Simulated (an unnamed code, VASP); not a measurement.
# Sn3Se: VASP beside the unnamed code

File INCAR:

```
SYSTEM = Sn3Se
ALGO     = Normal         ! electronic algorithm
EDIFF    = 1E-7           ! SCF threshold, eV
ENCUT    = 520            ! plane-wave cutoff, eV
GGA      = PE             ! functional
ISIF     = 2              ! what is computed and relaxed
ISMEAR   = 0              ! smearing method
LASPH    = .True.         ! aspherical terms in the spheres
LCHARG   = .False.        ! write CHGCAR
LREAL    = .False.        ! projectors in reciprocal space
LWAVE    = .False.        ! write WAVECAR
NBANDS   = 32             ! bands
NELM     = 60             ! most SCF steps
PREC     = Accurate       ! precision mode
SIGMA    = 0.15           ! smearing width, eV
```

File KPOINTS:

```
k-points
0
Gamma
  12 12 12
  0 0 0
```

File POSCAR:

```
Sn3Se
1.0
    0.0000000000      3.7605738402      3.7605738402
    3.7279542406      0.0326195996      3.7279542406
    3.7279542406      3.7279542406      0.0326195996
Sn Se
3 1
Direct
    0.2500000000      0.2500000000      0.2500000000
    0.7500000000      0.7500000000      0.7500000000
    0.5000000000      0.5000000000      0.5000000000
    0.0000000000      0.0000000000      0.0000000000
```

Input for the unnamed code:

```yaml
crystal:
  lattice:
    - [0.0, 3.7605738402, 3.7605738402]
    - [3.7279542406, 0.0326195996, 3.7279542406]
    - [3.7279542406, 3.7279542406, 0.0326195996]
  atoms:
    - { symbol: Sn, position: [0.25, 0.25, 0.25] }
    - { symbol: Sn, position: [0.75, 0.75, 0.75] }
    - { symbol: Sn, position: [0.5, 0.5, 0.5] }
    - { symbol: Se, position: [0.0, 0.0, 0.0] }
basis:
  ecutwfc: 420
kpoints:
  mp_grid: { grid: [12, 12, 12] }
hamiltonian:
  xc: pbe
scf:
  occupations: { method: gaussian, width: 0.15 }
output:
  forces: true
  stress: true
  eigenvalues: true
```

Change from the starting cell: strain +0.0175 x Voigt [0, 0, 0, 1, 0, 0], atoms carried along.

Alike in both runs: task single point; functional PBE; k mesh 12 × 12 × 12; occupations gaussian, width 0.15 eV; no spin polarisation.

|  | VASP | unnamed code |
| --- | --- | --- |
| version | VASP 6.6.1 | unnamed code |
| potentials or method | VASP PAW PBE potentials, release 64 (Sn_d, Se) | scalar-relativistic, plane waves, PAW |
| plane-wave cutoff (eV) | 520 | 420 |
| valence electrons in the cell | 48 | 58 |

|  | VASP | unnamed code | unnamed code less VASP |
| --- | --- | --- | --- |
| gap on the k mesh at the Fermi level (eV) | none | none | - |
| pressure (GPa) | 0.1 | 0.2 | +0.03 |
| traceless stress, the component that is largest in VASP (GPa) | -0.18 | -0.18 | +0.002 |
| rms of the force components (eV/Å) | 0.016 | 0.016 | 0.0000 |

Atom by atom the forces differ by 0.000 eV/Å (rms over components). A gap of «none» marks a metal or a gap that the smearing closes. VASP's potentials hold 48 valence electrons a cell and the unnamed code's 58, so a difference there can come from the potentials and not from the codes.

Time and hardware:

|  | VASP | unnamed code |
| --- | --- | --- |
| wall time | not given | 72 s |
| run on | 1 core | 1 thread |
| processor | Intel Xeon Platinum 8488C (Sapphire Rapids) | Intel Xeon at 2.7 GHz |
| launch command | `mpirun -np 1 vasp_std > vasp.out` | `dft run input.yaml --threads 1 --pin off --max-ram 2560MiB --backend cpu --events-out ev --progress --plain --runs-dir out` |

Each time is that of a single run on a shared host, so it is rough. A run may also have computed things that aren't shown. The unnamed code was a development build.
